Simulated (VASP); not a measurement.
# Sn7O16 (a cell with a defect) in VASP: notebook, part 2 of 2

VASP 6.6.1.

## 3. Relaxation of the atoms, PBE

INCAR

```
PREC = Accurate ; ENCUT = 520
EDIFF = 1E-7 ; ISMEAR = 0
SIGMA = 0.01 ; LREAL = False
LASPH = True ; NELM = 120
ALGO = Normal ; ISIF = 2
LWAVE = False ; LCHARG = False
GGA = PE ; IBRION = 2
NSW = 100 ; EDIFFG = -0.03
GGA_COMPAT = False ; NELMIN = 4
```

KPOINTS

```
Automatic mesh
0
Gamma
  1 1 1
  0.25 0.25 0.25
```

POSCAR

```
Sn7O16
1.0
    4.8274600300      4.8274600300      0.0000000000
   -4.8274600300      4.8274600300      0.0000000000
    0.0000000000      0.0000000000      6.4759066800
Sn O
7 16
Direct
    0.0000000000      0.5000000000      0.2500000000
    0.5000000000      0.0000000000      0.2500000000
    0.0000000000      0.0000000000      0.0000000000
    0.5000000000      0.5000000000      0.0000000000
    0.0000000000      0.5000000000      0.7500000000
    0.5000000000      0.0000000000      0.7500000000
    0.0000000000      0.0000000000      0.5000000000
    0.0000000000      0.8065971000      0.2500000000
    0.5000000000      0.3065971000      0.2500000000
    0.0000000000      0.1934029000      0.2500000000
    0.5000000000      0.6934029000      0.2500000000
    0.3065971000      0.0000000000      0.0000000000
    0.8065971000      0.5000000000      0.0000000000
    0.1934029000      0.5000000000      0.0000000000
    0.6934029000      0.0000000000      0.0000000000
    0.0000000000      0.8065971000      0.7500000000
    0.5000000000      0.3065971000      0.7500000000
    0.0000000000      0.1934029000      0.7500000000
    0.5000000000      0.6934029000      0.7500000000
    0.3065971000      0.0000000000      0.5000000000
    0.8065971000      0.5000000000      0.5000000000
    0.1934029000      0.5000000000      0.5000000000
    0.6934029000      0.0000000000      0.5000000000
```

Potentials or basis: VASP PAW PBE potentials, release 64 (Sn_d, O).

Run with:

```sh
$ cat potpaw_PBE.64/Sn_d/POTCAR potpaw_PBE.64/O/POTCAR > POTCAR
$ mpirun -np 1 vasp_std > vasp.out
```

OUTCAR:

```text
PREC = Accurate
   ENCUT = 520
   EDIFF = 1E-7
   ISMEAR = 0
   LREAL = False
   LASPH = True
   NELM = 120
   ISIF = 2
   GGA = PE
   IBRION = 2
   NSW = 100
   EDIFFG = -0.03
   NELMIN = 4

 ion  position               nearest neighbor table
   1  0.000  0.500  0.250-  13 2.09  14 2.09  21 2.09  22 2.09   8 2.09  10 2.09   5 3.24   5 3.24

   2  0.500  0.000  0.250-  12 2.09  15 2.09  20 2.09  23 2.09   9 2.09  11 2.09   6 3.24   6 3.24

   3  0.000  0.000  0.000-   8 2.09  10 2.09  16 2.09  18 2.09  12 2.09  15 2.09   7 3.24   7 3.24

   4  0.500  0.500  0.000-   9 2.09  11 2.09  17 2.09  19 2.09  13 2.09  14 2.09
   5  0.000  0.500  0.750-  13 2.09  14 2.09  21 2.09  22 2.09  16 2.09  18 2.09   1 3.24   1 3.24

   6  0.500  0.000  0.750-  12 2.09  15 2.09  20 2.09  23 2.09  17 2.09  19 2.09   2 3.24   2 3.24

   7  0.000  0.000  0.500-   8 2.09  10 2.09  16 2.09  18 2.09  20 2.09  23 2.09   3 3.24   3 3.24

[... 515 lines left out ...]

  energy without entropy =     -133.16805960  energy(sigma->0) =     -133.16805960

 E-fermi :   3.9053     XC(G=0): -10.5416

 val. band max:        3.8615775734   @ k =   0.2500   0.2500   0.2500
 cond. band min:       3.9490840061   @ k =   0.2500   0.2500   0.2500
 fundamental gap:      0.0875064327
 Fermi energy:         3.9052987619

 k-point     1 :       0.2500    0.2500    0.2500
  band No.  band energies     occupation
      1     -16.7170      2.00000
      2     -16.7029      2.00000
      3     -16.6107      2.00000
      4     -16.6024      2.00000
      5     -16.4881      2.00000
      6     -16.3288      2.00000
[... 101 lines left out ...]
    108      11.4235      0.00000
    109      11.8745      0.00000
 [bands above 109 left out]

------------------------ aborting loop because EDIFF is reached ----------------------------------------

  FORCE on cell =-STRESS in cart. coord.  units (eV):
  Direction    XX          YY          ZZ          XY          YZ          ZX
  --------------------------------------------------------------------------------------
  -------------------------------------------------------------------------------------
  Total        3.8416648      3.8416648      4.3991033      0.2888574      0.0000000      0.0000000
  in kB       20.3921067     20.3921067     23.3510705      1.5332967      0.0000000      0.0000000
  external PRESSURE =      21.3784280 kB  Pullay stress =       0.0000000 kB
[... 38 lines left out ...]
  FREE ENERGIE OF THE ION-ELECTRON SYSTEM (eV)
  ---------------------------------------------------
  free  energy   TOTEN  =      -133.1680596013 eV

  energy  without entropy=     -133.1680596013  energy(sigma->0) =     -133.16805960

 reached required accuracy - stopping structural energy minimisation
```

OSZICAR:

```text
N       E                     dE             d eps       ncg     rms          rms(c)
DAV:   1     0.360176984719E+04    0.36018E+04   -0.80943E+04   240   0.252E+03
DAV:   2     0.742205358132E+03   -0.28596E+04   -0.27226E+04   232   0.806E+02
DAV:   3    -0.562488356654E+02   -0.79845E+03   -0.76221E+03   252   0.312E+02
[... 131 lines left out ...]
DAV:   5    -0.133168057472E+03   -0.53473E-04   -0.72036E-05   280   0.424E-02    0.180E-02
DAV:   6    -0.133168059863E+03   -0.23916E-05   -0.13334E-05   288   0.174E-02    0.114E-02
DAV:   7    -0.133168059487E+03    0.37570E-06   -0.38258E-06   328   0.128E-02    0.572E-03
DAV:   8    -0.133168059651E+03   -0.16396E-06   -0.18183E-06   312   0.712E-03    0.434E-03
DAV:   9    -0.133168059601E+03    0.50091E-07   -0.59545E-07   240   0.489E-03
  10 F= -.13316806E+03 E0= -.13316806E+03  d E =-.127445E-03
```

CONTCAR:

```text
Sn7O16
   1.00000000000000
     4.8274600300000001    4.8274600300000001    0.0000000000000000
    -4.8274600300000001    4.8274600300000001    0.0000000000000000
     0.0000000000000000    0.0000000000000000    6.4759066799999996
  Sn              O
     7    16
Direct
     0.0000000000000000    0.5000000000000000    0.2485171132569435
     0.5000000000000000    0.0000000000000000    0.2515558257681419
     0.0000000000000000    0.0000000000000000    0.0000000000000000
     0.5000000000000000    0.5000000000000000    0.0000000000000000
     0.0000000000000000    0.5000000000000000    0.7514828867430564
     0.5000000000000000    0.0000000000000000    0.7484441742318582
[... 15 lines left out ...]
     0.1838787927859297    0.5000000000000000    0.5000000000000000
     0.6952880702261595    1.0000000000000000    0.5000000000000000

  0.00000000E+00  0.00000000E+00  0.00000000E+00
  0.00000000E+00  0.00000000E+00  0.00000000E+00
  0.00000000E+00  0.00000000E+00  0.00000000E+00
  0.00000000E+00  0.00000000E+00  0.00000000E+00
  0.00000000E+00  0.00000000E+00  0.00000000E+00
  0.00000000E+00  0.00000000E+00  0.00000000E+00
[... 15 lines left out ...]
  0.00000000E+00  0.00000000E+00  0.00000000E+00
  0.00000000E+00  0.00000000E+00  0.00000000E+00
```

Wall time 12 min (1 thread of Oxide Virtual Turin-like, shared host); peak memory 0.37 GiB.

Results:

| Item | Value |
| --- | --- |
| Free energy | -133.1681 eV |
| Energy gained by relaxing | 9.0 meV/atom |
| Ionic steps | 10 |
| Pressure after relaxing | 2.1 GPa |
| Largest force after relaxing | 0.021 eV/Å |

Forces in eV/Å, atoms in the order of the input:
```
Sn   0.000  0.000 -0.006
Sn   0.000  0.000  0.013
Sn   0.000  0.000  0.000
Sn   0.000  0.000  0.000
Sn   0.000  0.000  0.006
Sn   0.000  0.000 -0.013
Sn   0.000  0.000  0.000
O    0.003 -0.003  0.003
O    0.005 -0.005 -0.003
O   -0.003  0.003  0.003
O   -0.005  0.005 -0.003
O   -0.001 -0.001  0.000
O   -0.003 -0.003  0.000
O    0.003  0.003  0.000
O    0.001  0.001  0.000
O    0.003 -0.003 -0.003
O    0.005 -0.005  0.003
O   -0.003  0.003 -0.003
O   -0.005  0.005  0.003
O    0.005  0.005  0.000
O   -0.015 -0.015  0.000
O    0.015  0.015  0.000
O   -0.005 -0.005  0.000
```

Stress tensor (GPa, compression positive):
```
2.04 0.15 0.00
0.15 2.04 0.00
0.00 0.00 2.34
```

Step by step:
```tsv
step	energy change (eV)	largest force (eV/Å)	pressure (GPa)
1	0.0000	0.7241	0.09
2	-0.1223	0.4626	0.82
3	-0.1279	0.5388	1.05
4	-0.1879	0.2644	1.67
5	-0.1899	0.3205	1.82
6	-0.2063	0.0969	2.11
7	-0.2063	0.0808	2.09
8	-0.2070	0.0426	2.13
9	-0.2071	0.0350	2.12
10	-0.2072	0.0209	2.14
```

Final structure:
```
Sn O
1.0
     4.82746    4.82746    0.00000
    -4.82746    4.82746    0.00000
     0.00000    0.00000    6.47591
Sn O
7 16
Direct
  0.00000 0.50000 0.24852
  0.50000 0.00000 0.25156
  0.00000 0.00000 0.00000
  0.50000 0.50000 0.00000
  0.00000 0.50000 0.75148
  0.50000 0.00000 0.74844
  0.00000 0.00000 0.50000
  0.00000 0.80722 0.24905
  0.50000 0.29853 0.23611
  0.00000 0.19278 0.24905
  0.50000 0.70147 0.23611
  0.30323 0.00000 0.00000
  0.80781 0.50000 0.00000
  0.19219 0.50000 0.00000
  0.69677 0.00000 0.00000
  0.00000 0.80722 0.75095
  0.50000 0.29853 0.76389
  0.00000 0.19278 0.75095
  0.50000 0.70147 0.76389
  0.30471 0.00000 0.50000
  0.81612 0.50000 0.50000
  0.18388 0.50000 0.50000
  0.69529 0.00000 0.50000
```

Caveat: the k points lie up to 0.97 Å⁻¹ apart, too coarse for converged energies, forces and pressures; spin-orbit coupling is left out, which moves the levels of the heavy elements.

## 4. Relaxation of the atoms, PBE

INCAR

```
SYSTEM = Sn7O16
ALGO = Normal ; EDIFF = 1E-7
EDIFFG = -0.03 ; ENCUT = 520
GGA = PE ; GGA_COMPAT = .FALSE.
IBRION = 2 ; ISIF = 2
ISMEAR = -1 ; LASPH = .TRUE.
LCHARG = .FALSE. ; LREAL = .FALSE.
LWAVE = .FALSE. ; NELM = 120
NELMIN = 4 ; NSW = 100
PREC = Accurate ; SIGMA = 0.01
```

KPOINTS is that of step 3.

POSCAR is that of step 3.

Potentials or basis: VASP PAW PBE potentials, release 64 (Sn_d, O).

Run with:

```sh
$ cat potpaw_PBE.64/Sn_d/POTCAR potpaw_PBE.64/O/POTCAR > POTCAR
$ mpirun -np 1 vasp_std > vasp.out
```

OUTCAR:

```text
SYSTEM = Sn7O16
   EDIFF = 1E-7
   EDIFFG = -0.03
   ENCUT = 520
   GGA = PE
   IBRION = 2
   ISIF = 2
   ISMEAR = -1
   LASPH = .TRUE.
   LREAL = .FALSE.
   NELM = 120
   NELMIN = 4
   NSW = 100
   PREC = Accurate

 ion  position               nearest neighbor table
   1  0.000  0.500  0.250-  13 2.09  14 2.09  21 2.09  22 2.09   8 2.09  10 2.09   5 3.24   5 3.24

   2  0.500  0.000  0.250-  12 2.09  15 2.09  20 2.09  23 2.09   9 2.09  11 2.09   6 3.24   6 3.24

   3  0.000  0.000  0.000-   8 2.09  10 2.09  16 2.09  18 2.09  12 2.09  15 2.09   7 3.24   7 3.24

   4  0.500  0.500  0.000-   9 2.09  11 2.09  17 2.09  19 2.09  13 2.09  14 2.09
   5  0.000  0.500  0.750-  13 2.09  14 2.09  21 2.09  22 2.09  16 2.09  18 2.09   1 3.24   1 3.24

   6  0.500  0.000  0.750-  12 2.09  15 2.09  20 2.09  23 2.09  17 2.09  19 2.09   2 3.24   2 3.24

   7  0.000  0.000  0.500-   8 2.09  10 2.09  16 2.09  18 2.09  20 2.09  23 2.09   3 3.24   3 3.24

   8  0.000  0.807  0.250-   3 2.09   7 2.09   1 2.09
   9  0.500  0.307  0.250-   4 2.09   2 2.09
  10  0.000  0.193  0.250-   3 2.09   7 2.09   1 2.09
  11  0.500  0.693  0.250-   4 2.09   2 2.09
  12  0.307  0.000  0.000-   2 2.09   6 2.09   3 2.09
  13  0.807  0.500  0.000-   1 2.09   5 2.09   4 2.09
  14  0.193  0.500  0.000-   1 2.09   5 2.09   4 2.09
  15  0.693  0.000  0.000-   2 2.09   6 2.09   3 2.09
  16  0.000  0.807  0.750-   3 2.09   7 2.09   5 2.09
  17  0.500  0.307  0.750-   4 2.09   6 2.09
  18  0.000  0.193  0.750-   3 2.09   7 2.09   5 2.09
  19  0.500  0.693  0.750-   4 2.09   6 2.09
  20  0.307  0.000  0.500-   2 2.09   6 2.09   7 2.09
  21  0.807  0.500  0.500-   1 2.09   5 2.09
  22  0.193  0.500  0.500-   1 2.09   5 2.09
  23  0.693  0.000  0.500-   2 2.09   6 2.09   7 2.09

  LATTYP: Found a simple tetragonal cell.
 ALAT       =     6.8270594462
 C/A-ratio  =     0.9485645659

  Lattice vectors:

 A1 = (   4.8274600300,   4.8274600300,   0.0000000000)
 A2 = (  -4.8274600300,   4.8274600300,   0.0000000000)
 A3 = (   0.0000000000,   0.0000000000,   6.4759066800)

Analysis of symmetry for initial positions (statically):
=====================================================================
 Subroutine PRICEL returns:
 Original cell was already a primitive cell.

 Routine SETGRP: Setting up the symmetry group for a
 simple tetragonal supercell.

 Subroutine GETGRP returns: Found  8 space group operations
 (whereof  8 operations were pure point group operations)
 out of a pool of 16 trial point group operations.

The static configuration has the point symmetry D_2h.

Analysis of symmetry for dynamics (positions and initial velocities):
=====================================================================
 Subroutine PRICEL returns:
 Original cell was already a primitive cell.

 Routine SETGRP: Setting up the symmetry group for a
 simple tetragonal supercell.

 Subroutine GETGRP returns: Found  8 space group operations
 (whereof  8 operations were pure point group operations)
 out of a pool of 16 trial point group operations.

The dynamic configuration has the point symmetry D_2h.

 Subroutine INISYM returns: Found  8 space group operations
[... 104 lines left out ...]
   NGXF,Y,Z  is equivalent  to a cutoff of  26.30, 26.30, 24.64 a.u.
 SYSTEM =  Sn7O16
   PREC   = accura    normal or accurate (medium, high low for compatibility)
   ISTART =      0    job   : 0-new  1-cont  2-samecut
   ICHARG =      2    charge: 1-file 2-atom 10-const
   ISPIN  =      1    spin polarized calculation?
   LNONCOLLINEAR =      F non collinear calculations
   LSORBIT =      F    spin-orbit coupling
   LASPH  =      T    aspherical Exc in radial PAW
   ENCUT  =  520.0 eV  38.22 Ry    6.18 a.u.  12.69 12.69 12.04*2*pi/ulx,y,z
   NELM   =    120;   NELMIN=  4; NELMDL= -5     # of ELM steps
   EDIFF  = 0.1E-06   stopping-criterion for ELM
   LREAL  =      F    real-space projection
   EDIFFG = -.3E-01   stopping-criterion for IOM
   NSW    =    100    number of steps for IOM
   IBRION =      2    ionic relax: 0-MD 1-quasi-New 2-CG
   NFREE  =      1    steps in history (QN), initial steepest desc. (CG)
   ISIF   =      2    stress and relaxation
   ISYM   =      2    0-nonsym 1-usesym 2-fastsym
   POTIM  = 0.5000    time-step for ionic-motion
   TEBEG  =    0.0;   TEEND  =   0.0 temperature during run
   PSTRESS=    0.0 pullay stress
   NELECT =     194.0000    total number of electrons
   NUPDOWN=      -1.0000    fix difference up-down
   EMIN   =  10.00;   EMAX   =-10.00  energy-range for DOS
   EFERMI =   0.00;   METHOD = LEGACY
   ISMEAR =    -1;   SIGMA  =   0.01  broadening in eV -4-tet -1-fermi 0-gaus
   EFERMI_NEDOS =   21; number of points for ismear=-14 and -15
   IALGO  =     38    algorithm
   IMIX   =      4    mixing-type and parameters
     AMIX     =   0.40;   BMIX     =  1.00
     AMIX_MAG =   1.60;   BMIX_MAG =  1.00
  volume/ion in A,a.u.               =      13.12        88.56
  Fermi-wavevector in a.u.,A,eV,Ry     =   1.412818  2.669838 27.157957  1.996054
  Thomas-Fermi vector in A             =   2.534527
   LORBIT       =      0    0 simple, 1 ext, 2 COOP (PROOUT), +10 PAW based schemes
   GGA     = PE    functional components
   LHFCALC =     F    Hartree Fock is set to
   AEXX    =    0.0000 exact exchange contribution
   IVDW    =     0    specifies the selected vdW correction
   LEPSILON=     F    determine dielectric tensor
   LRPA    =     F    only Hartree local field effects (RPA)
 conjugate gradient relaxation of ions
 non-spin polarized calculation
  energy-cutoff  :      520.00
  volume of cell :      301.83
 maximum number of plane-waves:      8114
 NGX is ok and might be reduce to    50

--------------------------------------- Ionic step        1  -------------------------------------------

 number of electron     194.0000074 magnetization

 Free energy of the ion-electron system (eV)
  ---------------------------------------------------
  ext. energy  EPLUGINS =         0.00000000
  ---------------------------------------------------
  free energy    TOTEN  =      -132.96109398 eV

  energy without entropy =     -132.95976665  energy(sigma->0) =     -132.96043031

------------------------ aborting loop because EDIFF is reached ----------------------------------------

  FORCE on cell =-STRESS in cart. coord.  units (eV):
  Direction    XX          YY          ZZ          XY          YZ          ZX
  --------------------------------------------------------------------------------------
  -------------------------------------------------------------------------------------
  Total        0.3950776      0.3950776     -0.2758207      0.8605057      0.0000000      0.0000000
  in kB        2.0971285      2.0971285     -1.4640959      4.5676875      0.0000000      0.0000000
  external PRESSURE =       0.9100537 kB  Pullay stress =       0.0000000 kB
[... 152 lines left out ...]
  FREE ENERGIE OF THE ION-ELECTRON SYSTEM (eV)
  ---------------------------------------------------
  free  energy   TOTEN  =      -133.0891039852 eV

  energy  without entropy=     -133.0877246383  energy(sigma->0) =     -133.08841431

[... ionic steps 4 to 7 ...]

--------------------------------------- Ionic step        8  -------------------------------------------

 number of electron     194.0000079 magnetization

------------------------ aborting loop because EDIFF is reached ----------------------------------------
[... 109 lines left out ...]
--------------------------------------- Ionic step       10  -------------------------------------------

 number of electron     194.0000081 magnetization

 Free energy of the ion-electron system (eV)
  ---------------------------------------------------
  ext. energy  EPLUGINS =         0.00000000
  ---------------------------------------------------
  free energy    TOTEN  =      -133.16857760 eV

  energy without entropy =     -133.16585686  energy(sigma->0) =     -133.16721723

 E-fermi :   3.9052     XC(G=0): -10.5415

 val. band max:        3.8615523622   @ k =   0.2500   0.2500   0.2500
 cond. band min:       3.9491876603   @ k =   0.2500   0.2500   0.2500
 fundamental gap:      0.0876352981
 Fermi energy:         3.9052355950

 k-point     1 :       0.2500    0.2500    0.2500
  band No.  band energies     occupation
      1     -16.7169      2.00000
      2     -16.7028      2.00000
      3     -16.6106      2.00000
      4     -16.6020      2.00000
      5     -16.4878      2.00000
      6     -16.3289      2.00000
[... 101 lines left out ...]
    108      11.4236      0.00000
    109      11.8747      0.00000
 [bands above 109 left out]

------------------------ aborting loop because EDIFF is reached ----------------------------------------

  FORCE on cell =-STRESS in cart. coord.  units (eV):
  Direction    XX          YY          ZZ          XY          YZ          ZX
  --------------------------------------------------------------------------------------
  -------------------------------------------------------------------------------------
  Total        3.8539416      3.8539416      4.4031369      0.2856601      0.0000000      0.0000000
  in kB       20.4572741     20.4572741     23.3724814      1.5163246      0.0000000      0.0000000
  external PRESSURE =      21.4290099 kB  Pullay stress =       0.0000000 kB
[... 38 lines left out ...]
  FREE ENERGIE OF THE ION-ELECTRON SYSTEM (eV)
  ---------------------------------------------------
  free  energy   TOTEN  =      -133.1685776031 eV

  energy  without entropy=     -133.1658568636  energy(sigma->0) =     -133.16721723

 reached required accuracy - stopping structural energy minimisation
```

It took 12 min on 1 thread of Oxide Virtual Turin-like, shared host; peak memory 0.36 GiB.

Results:

| Quantity | Value |
| --- | --- |
| Free energy | -133.1686 eV |
| Energy gained by relaxing | 9.0 meV/atom |
| Ionic steps | 10 |
| Pressure after relaxing | 2.1 GPa |
| Largest force after relaxing | 0.021 eV/Å |

Forces on the atoms (eV/Å):
```
Sn   0.000  0.000 -0.006
Sn   0.000  0.000  0.013
Sn   0.000  0.000  0.000
Sn   0.000  0.000  0.000
Sn   0.000  0.000  0.006
Sn   0.000  0.000 -0.013
Sn   0.000  0.000  0.000
O    0.003 -0.003  0.003
O    0.005 -0.005 -0.003
O   -0.003  0.003  0.003
O   -0.005  0.005 -0.003
O   -0.001 -0.001  0.000
O   -0.004 -0.004  0.000
O    0.004  0.004  0.000
O    0.001  0.001  0.000
O    0.003 -0.003 -0.003
O    0.005 -0.005  0.003
O   -0.003  0.003 -0.003
O   -0.005  0.005  0.003
O    0.005  0.005  0.000
O   -0.015 -0.015  0.000
O    0.015  0.015  0.000
O   -0.005 -0.005  0.000
```

Step by step:
```tsv
step	energy change (eV)	largest force (eV/Å)	pressure (GPa)
1	0.0000	0.7242	0.09
2	-0.1223	0.4632	0.82
3	-0.1280	0.5376	1.05
4	-0.1881	0.2651	1.67
5	-0.1901	0.3215	1.82
6	-0.2066	0.0968	2.11
7	-0.2066	0.0812	2.10
8	-0.2073	0.0406	2.13
9	-0.2074	0.0349	2.13
10	-0.2075	0.0215	2.14
```

Final structure:
```xyz
23
Lattice="4.8275 4.8275 0.0000 -4.8275 4.8275 0.0000 0.0000 0.0000 6.4759" Properties=species:S:1:pos:R:3 pbc="T T T"
Sn   -2.4137    2.4137    1.6095
Sn    2.4137    2.4137    1.6290
Sn    0.0000    0.0000    6.4759
Sn    0.0000    4.8275    6.4759
Sn   -2.4137    2.4137    4.8664
Sn    2.4137    2.4137    4.8469
Sn    0.0000    0.0000    3.2380
O     0.9306    8.7243    1.6128
O     0.9726    3.8548    1.5287
O    -0.9306    0.9306    1.6128
O    -0.9726    5.8001    1.5287
O    -3.3637    6.2912    6.4759
O     1.4860    6.3134    6.4759
O    -1.4860    3.3415    6.4759
O     3.3637    3.3637    6.4759
O    -3.8968    3.8968    4.8631
O     0.9726    3.8548    4.9472
O    -0.9306    0.9306    4.8631
O    -0.9726    5.8001    4.9472
O     1.4710    1.4710    3.2380
O     1.5259    6.3534    3.2380
O    -1.5259    3.3015    3.2380
O     3.3564    3.3564    3.2380
```

Caveat: the k points lie up to 0.97 Å⁻¹ apart, too coarse for converged energies, forces and pressures; spin-orbit coupling is left out, which moves the levels of the heavy elements.
